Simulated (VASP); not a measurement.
# Cd2Te (R3m) in VASP: notebook

Runs on Cd2Te. Level: PBE. Tasks: single point.

Everything below comes from runs of VASP 6.6.1. Logs are shortened: lines on timing, memory, paths and dates and some standing lists are left out, and cuts for length are marked.

## (1) The cell of the first run

Symmetry: R3m, No. 160, trigonal system. Conventional cell: a = 4.359 Å, b = 4.359 Å, c = 15.964 Å, α = 90.00°, β = 90.00°, γ = 120.00°. Within 4.1 Å of Cd (site symmetry 3m) lie 4 Cd at 3.08 to 3.55 Å and 3 Te at 3.09 Å. Within 4.0 Å of Cd (site symmetry 3m) lie 4 Te at 3.07 to 3.56 Å and 4 Cd at 3.08 to 3.55 Å. Within 4.0 Å of Te (site symmetry 3m) lie 7 Cd at 3.07 to 3.56 Å.

The cell was generated, and may not be a known phase.

## (2) Single point, PBE

Contents of INCAR:

```
SYSTEM = Cd2Te
ALGO = Normal ; EDIFF = 1E-6
ENCUT = 500 ; GGA = PE
GGA_COMPAT = .False. ; ISIF = 2
ISMEAR = 0 ; LASPH = .True.
LCHARG = .False. ; LREAL = .False.
LWAVE = .False. ; NBANDS = 22
NELM = 120 ; PREC = Accurate
SIGMA = 0.1
```

Contents of KPOINTS:

```
k-points
0
Gamma
  6 6 6
  0 0 0
```

Contents of POSCAR:

```
Cd2Te
1.0
    2.1792641067      1.2581987186      5.3212101265
   -2.1792641067      1.2581987186      5.3212101265
    0.0000000000     -2.5163974373      5.3212101265
Cd Te
2 1
Direct
    0.6114544833      0.6114544833      0.6114544833
    0.3892579558      0.3892579558      0.3892579558
    0.1662875808      0.1662875808      0.1662875808
```

Potentials or basis: VASP PAW PBE potentials, release 64 (Cd, Te).

Started as:

```
cat potpaw_PBE.64/Cd/POTCAR potpaw_PBE.64/Te/POTCAR > POTCAR
mpirun -np 1 vasp_std > vasp.out
```

OUTCAR:

```text
SYSTEM = Cd2Te
   EDIFF = 1E-6
   ENCUT = 500
   GGA = PE
   ISIF = 2
   ISMEAR = 0
   LASPH = .True.
   LREAL = .False.
   NELM = 120
   PREC = Accurate

 ion  position               nearest neighbor table
   1  0.611  0.611  0.611-   2 3.08   2 3.08   2 3.08   3 3.09   3 3.09   3 3.09   2 3.55
   2  0.389  0.389  0.389-   3 3.07   3 3.07   3 3.07   1 3.08   1 3.08   1 3.08   1 3.55   3 3.56

   3  0.166  0.166  0.166-   2 3.07   2 3.07   2 3.07   1 3.09   1 3.09   1 3.09   2 3.56

  LATTYP: Found a trigonal (rhomboedric) cell.
 ALAT       =     5.8862155306
 COS(alpha) =     0.7258568447

  Lattice vectors:

 A1 = (   2.1792641067,   1.2581987186,   5.3212101265)
 A2 = (  -2.1792641067,   1.2581987186,   5.3212101265)
 A3 = (   0.0000000000,  -2.5163974373,   5.3212101265)

Analysis of symmetry for initial positions (statically):
=====================================================================
 Subroutine PRICEL returns:
 Original cell was already a primitive cell.

 Routine SETGRP: Setting up the symmetry group for a
 trigonal (rhombohedral) supercell.

 Subroutine GETGRP returns: Found  6 space group operations
 (whereof  6 operations were pure point group operations)
 out of a pool of 12 trial point group operations.

The static configuration has the point symmetry C_3v.

Analysis of symmetry for dynamics (positions and initial velocities):
=====================================================================
 Subroutine PRICEL returns:
 Original cell was already a primitive cell.

 Routine SETGRP: Setting up the symmetry group for a
 trigonal (rhombohedral) supercell.

 Subroutine GETGRP returns: Found  6 space group operations
 (whereof  6 operations were pure point group operations)
 out of a pool of 12 trial point group operations.

The dynamic configuration has the point symmetry C_3v.

 Subroutine INISYM returns: Found  6 space group operations
 (whereof  6 operations are pure point group operations),
 and found     1 'primitive' translations

----------------------------------------------------------------------------------------

                                     Primitive cell

  volume of cell :      87.5429

  direct lattice vectors                    reciprocal lattice vectors
     2.179264107  1.258198719  5.321210126     0.229435248  0.132464502  0.062642393
    -2.179264107  1.258198719  5.321210126    -0.229435248  0.132464502  0.062642393
     0.000000000 -2.516397437  5.321210126     0.000000000 -0.264929004  0.062642393

  length of vectors
     5.886215531  5.886215531  5.886215531     0.272234176  0.272234176  0.272234176

  position of ions in fractional coordinates (direct lattice)
     0.611454483  0.611454483  0.611454483
     0.389257956  0.389257956  0.389257956
     0.166287581  0.166287581  0.166287581

  ion indices of the primitive-cell ions
   primitive index   ion index
                 1           1
                 2           2
                 3           3

----------------------------------------------------------------------------------------

 KPOINTS: k-points

Automatic generation of k-mesh.
 Grid dimensions read from file:
 generate k-points for:    6    6    6

 Generating k-lattice:

  Cartesian coordinates                     Fractional coordinates (reciprocal lattice)
     0.038239208  0.022077417  0.010440399     0.166666667  0.000000000 -0.000000000
    -0.038239208  0.022077417  0.010440399     0.000000000  0.166666667 -0.000000000
     0.000000000 -0.044154834  0.010440399    -0.000000000 -0.000000000  0.166666667

  Length of vectors
     0.045372363  0.045372363  0.045372363

  Shift w.r.t. Gamma in fractional coordinates (k-lattice)
     0.000000000  0.000000000  0.000000000

 Subroutine IBZKPT returns following result:
 ===========================================

 Found     32 irreducible k-points:

 Following reciprocal coordinates:
            Coordinates               Weight
  0.000000  0.000000  0.000000      1.000000
  0.166667  0.000000 -0.000000      6.000000
  0.333333  0.000000  0.000000      6.000000
  0.500000  0.000000 -0.000000      3.000000
  0.166667  0.166667 -0.000000      6.000000
  0.333333  0.166667 -0.000000     12.000000
[... 16 lines left out ...]
  0.500000  0.500000  0.166667      6.000000
 -0.333333  0.500000  0.166667     12.000000
 [... further k-points ...]
   k-points           NKPTS =     32   k-points in BZ     NKDIM =     32   number of bands    NBANDS=     22
   number of dos      NEDOS =    301   number of ions     NIONS =      3
   total plane-waves  NPLWV = 110592
   dimension x,y,z NGX =    48 NGY =   48 NGZ =   48
   dimension x,y,z NGXF=    96 NGYF=   96 NGZF=   96
   ions per type =               2   1
   NGX,Y,Z   is equivalent  to a cutoff of  13.56, 13.56, 13.56 a.u.
   NGXF,Y,Z  is equivalent  to a cutoff of  27.11, 27.11, 27.11 a.u.
 SYSTEM =  Cd2Te
   PREC   = accura    normal or accurate (medium, high low for compatibility)
   ISTART =      0    job   : 0-new  1-cont  2-samecut
   ICHARG =      2    charge: 1-file 2-atom 10-const
   ISPIN  =      1    spin polarized calculation?
   LNONCOLLINEAR =      F non collinear calculations
   LSORBIT =      F    spin-orbit coupling
   LASPH  =      T    aspherical Exc in radial PAW
   ENCUT  =  500.0 eV  36.75 Ry    6.06 a.u.  10.73 10.73 10.73*2*pi/ulx,y,z
   NELM   =    120;   NELMIN=  2; NELMDL= -5     # of ELM steps
   EDIFF  = 0.1E-05   stopping-criterion for ELM
   LREAL  =      F    real-space projection
   EDIFFG = 0.1E-04   stopping-criterion for IOM
   NSW    =      0    number of steps for IOM
   IBRION =     -1    ionic relax: 0-MD 1-quasi-New 2-CG
   NFREE  =      0    steps in history (QN), initial steepest desc. (CG)
   ISIF   =      2    stress and relaxation
   ISYM   =      2    0-nonsym 1-usesym 2-fastsym
   POTIM  = 0.5000    time-step for ionic-motion
   TEBEG  =    0.0;   TEEND  =   0.0 temperature during run
   PSTRESS=    0.0 pullay stress
   NELECT =      30.0000    total number of electrons
   NUPDOWN=      -1.0000    fix difference up-down
   EMIN   =  10.00;   EMAX   =-10.00  energy-range for DOS
   EFERMI =   0.00;   METHOD = LEGACY
   ISMEAR =     0;   SIGMA  =   0.10  broadening in eV -4-tet -1-fermi 0-gaus
   EFERMI_NEDOS =   21; number of points for ismear=-14 and -15
   IALGO  =     38    algorithm
   IMIX   =      4    mixing-type and parameters
     AMIX     =   0.40;   BMIX     =  1.00
     AMIX_MAG =   1.60;   BMIX_MAG =  1.00
  volume/ion in A,a.u.               =      29.18       196.92
  Fermi-wavevector in a.u.,A,eV,Ry     =   1.145623  2.164913 17.856989  1.312452
  Thomas-Fermi vector in A             =   2.282310
   LORBIT       =      0    0 simple, 1 ext, 2 COOP (PROOUT), +10 PAW based schemes
   GGA     = PE    functional components
   LHFCALC =     F    Hartree Fock is set to
   AEXX    =    0.0000 exact exchange contribution
   IVDW    =     0    specifies the selected vdW correction
   LEPSILON=     F    determine dielectric tensor
   LRPA    =     F    only Hartree local field effects (RPA)
 non-spin polarized calculation
 Gauss-broadening in eV      SIGMA  =   0.10
  energy-cutoff  :      500.00
  volume of cell :       87.54
 maximum number of plane-waves:      2246
 NGX is ok and might be reduce to    48

 number of electron      30.0000003 magnetization

 Free energy of the ion-electron system (eV)
  ---------------------------------------------------
  ext. energy  EPLUGINS =         0.00000000
  ---------------------------------------------------
  free energy    TOTEN  =        -4.89602319 eV

  energy without entropy =       -4.89005758  energy(sigma->0) =       -4.89304039

 E-fermi :   3.0246     XC(G=0):  -9.5087

 val. band max:        2.9706461935   @ k =   0.5000   0.3333   0.1667
 cond. band min:       3.0765501552   @ k =  -0.1667   0.3333   0.1667
 fundamental gap:      0.1059039617
 Fermi energy:         3.0246239949

 k-point     1 :       0.0000    0.0000    0.0000
  band No.  band energies     occupation
      1      -8.5364      2.00000
      2      -5.8059      2.00000
      3      -5.8059      2.00000
      4      -5.6388      2.00000
      5      -5.6388      2.00000
      6      -5.6299      2.00000
[... 14 lines left out ...]
     21       8.4007      0.00000
     22      10.2073      0.00000

 k-point     2 :       0.1667    0.0000   -0.0000
  band No.  band energies     occupation
      1      -8.4086      2.00000
      2      -5.7903      2.00000
      3      -5.7687      2.00000
      4      -5.6554      2.00000
      5      -5.6082      2.00000
      6      -5.5865      2.00000
[... 14 lines left out ...]
     21       9.1662      0.00000
     22      10.9823      0.00000

 k-point     3 :       0.3333    0.0000    0.0000
  band No.  band energies     occupation
      1      -8.1441      2.00000
      2      -5.7565      2.00000
      3      -5.7179      2.00000
      4      -5.6026      2.00000
      5      -5.5289      2.00000
      6      -5.5161      2.00000
[... 14 lines left out ...]
     21      10.7449      0.00000
     22      11.0210      0.00000

 k-point     4 :       0.5000    0.0000   -0.0000
  band No.  band energies     occupation
      1      -8.0097      2.00000
      2      -5.7394      2.00000
      3      -5.7153      2.00000
      4      -5.5959      2.00000
      5      -5.4619      2.00000
      6      -5.4457      2.00000
[... 14 lines left out ...]
     21      12.3191      0.00000
     22      12.7477      0.00000

 k-point     5 :       0.1667    0.1667   -0.0000
  band No.  band energies     occupation
      1      -8.3969      2.00000
      2      -5.7965      2.00000
      3      -5.7775      2.00000
      4      -5.6686      2.00000
      5      -5.5988      2.00000
      6      -5.5919      2.00000
[... 14 lines left out ...]
     21       9.5141      0.00000
     22      10.6769      0.00000

 k-point     6 :       0.3333    0.1667   -0.0000
  band No.  band energies     occupation
      1      -8.1991      2.00000
      2      -5.7816      2.00000
      3      -5.7109      2.00000
      4      -5.6285      2.00000
      5      -5.6082      2.00000
      6      -5.5066      2.00000
[... 14 lines left out ...]
     21      10.3718      0.00000
     22      11.2055      0.00000

 k-point     7 :       0.5000    0.1667   -0.0000
  band No.  band energies     occupation
      1      -8.0099      2.00000
      2      -5.7539      2.00000
      3      -5.6649      2.00000
      4      -5.6114      2.00000
      5      -5.5044      2.00000
      6      -5.4504      2.00000
[... 324 lines left out ...]
      6      -5.5016      2.00000
[... 14 lines left out ...]
     21      10.3016      0.00000
     22      11.0445      0.00000

 k-point    21 :      -0.3333    0.3333    0.1667
  band No.  band energies     occupation
      1      -8.0021      2.00000
      2      -5.7887      2.00000
      3      -5.6846      2.00000
      4      -5.5969      2.00000
      5      -5.4848      2.00000
      6      -5.4203      2.00000
[... 14 lines left out ...]
     21      10.4981      0.00000
     22      11.0781      0.00000

 k-point    22 :      -0.1667    0.3333    0.1667
  band No.  band energies     occupation
      1      -8.0133      2.00000
      2      -5.7698      2.00000
      3      -5.6548      2.00000
      4      -5.5910      2.00000
      5      -5.5334      2.00000
      6      -5.4616      2.00000
[... 14 lines left out ...]
     21      10.3039      0.00000
     22      11.5246      0.00000

 k-point    23 :       0.5000    0.5000    0.1667
  band No.  band energies     occupation
      1      -8.1013      2.00000
      2      -5.8242      2.00000
      3      -5.7324      2.00000
      4      -5.6234      2.00000
      5      -5.5296      2.00000
      6      -5.4855      2.00000
[... 14 lines left out ...]
     21       9.6569      0.00000
     22      10.4493      0.00000

 k-point    24 :      -0.3333    0.5000    0.1667
  band No.  band energies     occupation
      1      -7.9999      2.00000
      2      -5.8053      2.00000
      3      -5.6911      2.00000
      4      -5.5781      2.00000
      5      -5.5032      2.00000
      6      -5.4179      2.00000
[... 14 lines left out ...]
     21       9.7465      0.00000
     22      10.8779      0.00000

 [... further k-points ...]

------------------------ aborting loop because EDIFF is reached ----------------------------------------

  FORCE on cell =-STRESS in cart. coord.  units (eV):
  Direction    XX          YY          ZZ          XY          YZ          ZX
  --------------------------------------------------------------------------------------
  -------------------------------------------------------------------------------------
  Total        0.1207173      0.1207173      0.1115312     -0.0000000     -0.0000000      0.0000000
  in kB        2.2093243      2.2093243      2.0412028     -0.0000000     -0.0000000      0.0000000
  external PRESSURE =       2.1532838 kB  Pullay stress =       0.0000000 kB

 VOLUME and BASIS-vectors are now :
 -----------------------------------------------------------------------------
  energy-cutoff  :      500.00
  volume of cell :       87.54
      direct lattice vectors                 reciprocal lattice vectors
     2.179264107  1.258198719  5.321210126     0.229435248  0.132464502  0.062642393
    -2.179264107  1.258198719  5.321210126    -0.229435248  0.132464502  0.062642393
     0.000000000 -2.516397437  5.321210126     0.000000000 -0.264929004  0.062642393

 POSITION                                       TOTAL-FORCE (eV/Angst)
 -----------------------------------------------------------------------------------
      0.00000     -0.00000      9.76103         0.000000      0.000000     -0.008646
      0.00000     -0.00000      6.21397         0.000000     -0.000000      0.032643
      0.00000     -0.00000      2.65455         0.000000      0.000000     -0.023997
 -----------------------------------------------------------------------------------
    total drift:                               -0.000000     -0.000000     -0.000121

  FREE ENERGIE OF THE ION-ELECTRON SYSTEM (eV)
  ---------------------------------------------------
  free  energy   TOTEN  =        -4.8960231942 eV

  energy  without entropy=       -4.8900575800  energy(sigma->0) =       -4.89304039
```

Wall time 90 s (1 thread of Intel Xeon 8481C, shared host); peak memory 0.34 GiB.

What came out:

| Item | Value |
| --- | --- |
| Free energy | -4.8960 eV |
| Pressure | 0.2 GPa |
| Largest force | 0.033 eV/Å |
| Band gap on the k mesh | zero (bands 15 and 16 overlap by 0.91 eV) |

Forces on the atoms (eV/Å):
```
Cd   0.000  0.000 -0.009
Cd   0.000  0.000  0.033
Te   0.000  0.000 -0.024
```

Caveat: spin-orbit coupling is left out, which moves the levels of the heavy elements.

## (3) Single point, PBE

Contents of INCAR:

```
SYSTEM = Cd2Te
ALGO = Normal
EDIFF = 1E-6
ENCUT = 500
GGA = PE
GGA_COMPAT = .False.
ISIF = 2
ISMEAR = 0
LASPH = .True.
LCHARG = .False.
LREAL = .False.
LWAVE = .False.
NBANDS = 22
NELM = 120
PREC = Accurate
SIGMA = 0.2
```

KPOINTS is that of step 2.

Contents of POSCAR:

```
Cd2Te
1.0
    2.1792641067      1.2581987199      5.3212101262
   -2.1792641067      1.2581987199      5.3212101262
    0.0000000000     -2.5163974360      5.3212101271
Cd Te
2 1
Direct
    0.3885455167      0.3885455167      0.3885455167
    0.6107420442      0.6107420442      0.6107420442
    0.8337124192      0.8337124192      0.8337124192
```

Potentials or basis: VASP PAW PBE potentials, release 64 (Cd, Te).

Started as:

```
cat potpaw_PBE.64/Cd/POTCAR potpaw_PBE.64/Te/POTCAR > POTCAR
mpirun -np 1 vasp_std > vasp.out
```

It took 2.2 min on 1 thread of Intel Xeon 8481C, shared host; peak memory 0.34 GiB.

Results (log left out):

- Free energy: -4.9042 eV
- Pressure: 0.2 GPa
- Largest force: 0.026 eV/Å
- Band gap on the k mesh: zero (bands 15 and 16 overlap by 0.91 eV)

Forces on the atoms (eV/Å):
```
Cd   0.000  0.000  0.004
Cd   0.000  0.000 -0.026
Te   0.000  0.000  0.022
```

Levels at points of the mesh, in eV from the Fermi level:
| k point | band 13 | band 14 | band 15 | band 16 | band 17 | band 18 |
| --- | --- | --- | --- | --- | --- | --- |
| (0.00, 0.00, 0.00) | -3.35 | -0.63 | -0.63 | 2.36 | 4.49 | 4.64 |
| (0.50, 0.00, 0.00) | -2.64 | -1.51 | -1.33 | 0.70 | 1.84 | 2.53 |
| (0.50, 0.50, 0.00) | -3.44 | -2.39 | -1.89 | 1.58 | 2.71 | 4.91 |
| (0.50, 0.50, 0.50) | -0.75 | -0.75 | 0.57 | 0.87 | 4.14 | 4.14 |

Caveat: spin-orbit coupling is left out, which moves the levels of the heavy elements.

The gap in the log of VASP goes by the Fermi energy; the results here count the filled bands.